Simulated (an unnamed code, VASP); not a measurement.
# One calculation of S, two programs

```
S
1.0
    -2.50641    2.50641    2.28117
     2.50641   -2.50641    2.28117
     2.50641    2.50641   -2.28117
S
3
Cartesian
  0.0000 2.5064 1.1406
  2.5064 0.0000 1.1406
  0.0000 0.0000 2.2812
```

Alike in both runs: functional PBE; k mesh 14 × 14 × 14; occupations gaussian, width 0.1 eV; no spin polarisation.

The unnamed code relaxed the structure, and its values are those at the end. VASP's run is a single point on that final structure, the one shown.

|  | VASP | unnamed code |
| --- | --- | --- |
| version | VASP 6.6.1 | unnamed code |
| potentials or method | VASP PAW PBE potentials, release 64 (S) | scalar-relativistic, plane waves, PAW |
| plane-wave cutoff (eV) | 520 | 420 |
| valence electrons in the cell | 18 | 18 |

|  | VASP | unnamed code | unnamed code less VASP |
| --- | --- | --- | --- |
| gap on the k mesh at the Fermi level (eV) | none | none | - |
| pressure (GPa) | -0.2 | 0.0 | +0.16 |

A gap of «none» marks a metal or a gap that the smearing closes.

Run times:

|  | unnamed code | VASP |
| --- | --- | --- |
| wall time | 114 s | not given |
| run on | 1 thread | 1 core |
| processor | Arm Neoverse N1 | Intel Xeon 8259CL |
| launch command | `dft run input.yaml --threads 1 --pin off --max-ram 2560MiB --backend cpu --events-out ev --progress --plain --runs-dir out` | `mpirun -np 1 vasp_std > vasp.out` |

Each time is that of a single run on a shared host, so it is rough. The unnamed code's time covers its whole relaxation, of 6 steps. The unnamed code was a development build.
